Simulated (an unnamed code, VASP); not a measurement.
**AlAs: VASP beside the unnamed code**

Contents of INCAR:

```
SYSTEM = AlAs
PREC     = Accurate       ! precision mode
ENCUT    = 400            ! plane-wave cutoff, eV
EDIFF    = 1E-8           ! SCF threshold, eV
ISMEAR   = -1             ! smearing method
SIGMA    = 0.05           ! smearing width, eV
LREAL    = .False.        ! projectors in reciprocal space
LASPH    = .True.         ! aspherical terms in the spheres
NELM     = 120            ! most SCF steps
ALGO     = Normal         ! electronic algorithm
ISIF     = 2              ! what is computed and relaxed
LWAVE    = .False.        ! write WAVECAR
LCHARG   = .False.        ! write CHGCAR
GGA      = PE             ! functional
LEFG     = .True.       
NBANDS   = 11             ! bands
GGA_COMPAT= .False.
```

File KPOINTS:

```
Automatic mesh
0
Gamma
  10 10 10
  0 0 0
```

Contents of POSCAR:

```
AlAs
1.0
    0.0000000000      2.7731120344      2.7731120344
    2.7731120344      0.0000000000      2.7731120344
    2.7731120344      2.7731120344      0.0000000000
Al As
1 1
Direct
    0.0000000000      0.0000000000      0.0000000000
    0.7500000000      0.7500000000      0.7500000000
```

Input for the unnamed code:

```yaml
crystal:
  lattice:
    - [0.0, 2.7731120344, 2.7731120344]
    - [2.7731120344, 0.0, 2.7731120344]
    - [2.7731120344, 2.7731120344, 0.0]
  atoms:
    - { symbol: Al, position: [0.0, 0.0, 0.0] }
    - { symbol: As, position: [0.75, 0.75, 0.75] }
kpoints:
  mp_grid: { grid: [10, 10, 10] }
scf:
  occupations: { method: fermi_dirac, width: 0.05 }
hamiltonian:
  xc: pbe
  pseudopotentials: { kind: paw }
output:
  forces: true
  stress: true
  eigenvalues: true
  efg: { contact_densities: true }
```

Change from the starting cell: volume scaled by 0.9405, PAW files.

Alike in both runs: task electric field gradients; functional PBE; k mesh 10 × 10 × 10; occupations fermi-dirac, width 0.05 eV; no spin polarisation.

|  | VASP | unnamed code |
| --- | --- | --- |
| version | VASP 6.6.1 | unnamed code |
| potentials or method | VASP PAW PBE potentials, release 64 (Al, As) | PAW with the unnamed code's default frozen-core files, scalar-relativistic |
| plane-wave cutoff (eV) | 400 | 420 |
| valence electrons in the cell | 8 | 18 |

|  | VASP | unnamed code | unnamed code less VASP |
| --- | --- | --- | --- |
| pressure (GPa) | 8.2 | 8.0 | -0.23 |

With one functional, cell and mesh, what is left measures potentials, basis and numerics. VASP's potentials hold 8 valence electrons a cell and the unnamed code's 18, so a difference there can come from the potentials and not from the codes.
